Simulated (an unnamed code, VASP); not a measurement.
**Mg2Be in VASP and in the unnamed code**

```
CELL_PARAMETERS angstrom
-1.59919 2.36415 3.69390
1.59919 -2.36415 3.69390
1.59919 2.36415 -3.69390
ATOMIC_POSITIONS crystal
Mg 0.19897 0.19897 0.00000
Mg 0.80103 0.80103 0.00000
Be 0.50000 0.00000 0.50000
```

Alike in both runs: functional PBE; k mesh 16 × 16 × 16; occupations gaussian, width 0.1 eV; no spin polarisation.

The unnamed code relaxed the structure, and its values are those at the end. VASP's run is a single point on that final structure, the one shown.

|  | VASP | unnamed code |
| --- | --- | --- |
| version | VASP 6.6.1 | unnamed code |
| potentials or method | VASP PAW PBE potentials, release 64 (Mg, Be) | scalar-relativistic, plane waves, PAW |
| plane-wave cutoff (eV) | 520 | 420 |
| valence electrons in the cell | 6 | 22 |

The unnamed code gave:

| Quantity | Value |
| --- | --- |
| gap on the k mesh at the Fermi level (eV) | none |
| pressure (GPa) | 0.0 |

Which values does VASP return?

gap on the k mesh at the Fermi level (eV): none; pressure (GPa): -0.1.

A gap of «none» marks a metal or a gap that the smearing closes. VASP's potentials hold 6 valence electrons a cell and the unnamed code's 22, so a difference there can come from the potentials and not from the codes.

How long it took:

- unnamed code: 258 s of wall time on 1 thread of an Arm Neoverse V2, started by `dft run input.yaml --threads 1 --pin off --max-ram 2560MiB --backend cpu --events-out ev --progress --plain --runs-dir out`.

Each time is that of a single run on a shared host, so it is rough. The unnamed code's time covers its whole relaxation, of 10 steps. The unnamed code was a development build.
